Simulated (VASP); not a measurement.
Set up this calculation in VASP 6.6.1, as the native input.

```
Task                   : single point
Functional             : PBE
Potentials or basis    : VASP PAW PBE potentials, release 64 (In_d, P)
Cutoff                 : 520 eV
k mesh                 : 6 × 6 × 3
Occupations            : gaussian, width 0.05 eV
Spin                   : no spin polarisation
Dipole correction      : no
Further INCAR settings : ALGO = Normal; EDIFF = 1e-07; NBANDS = 46
```

The structure of InP lies in POSCAR:

```
InP
1.0
    4.2144048004      0.0000000000      0.0000000000
    0.0000000000      4.2144048004      0.0000000000
    0.0000000000      0.0000000000     12.0189711597
In P
4 4
Direct
    0.0000000000      0.0000000000      0.0221941944
    0.5000000000      0.5000000000      0.2721660649
    0.0000000000      0.5000000000      0.6028339351
    0.5000000000      0.0000000000      0.8528058056
    0.0000000000      0.5000000000      0.1477413441
    0.5000000000      0.0000000000      0.3989344824
    0.0000000000      0.0000000000      0.4760655176
    0.5000000000      0.5000000000      0.7272586559
```

These files were run (other wordings do the same):

INCAR

```
PREC = Accurate
ENCUT = 520
EDIFF = 1E-7
ISMEAR = 0
SIGMA = 0.05
LREAL = False
LASPH = True
NELM = 60
ALGO = Normal
ISIF = 2
LWAVE = False
LCHARG = True
GGA = PE
LELF = True
LVHAR = True
NBANDS = 46
```

KPOINTS

```
Automatic mesh
0
Gamma
  6 6 3
```

Potentials or basis: VASP PAW PBE potentials, release 64 (In_d, P).

Launch:

```bash
$ cat potpaw_PBE.64/In_d/POTCAR potpaw_PBE.64/P/POTCAR > POTCAR
$ mpirun -np 1 vasp_std > vasp.out
```

Results of the run:

```json
{
  "Pressure": "-0.1 GPa",
  "Largest force": "0.013 eV/Å",
  "Band gap on the k mesh": "0.26 eV"
}
```

Caveat: semilocal functionals underestimate gaps, and a narrow one can read as zero; spin-orbit coupling is left out, which moves the levels of the heavy elements.

It took 6.1 min on 1 thread of Intel(R) Xeon(R) Platinum 8259CL CPU @ 2.50GHz (Skylake/Cascade Lake) (shared host), peak memory 0.42 GiB.
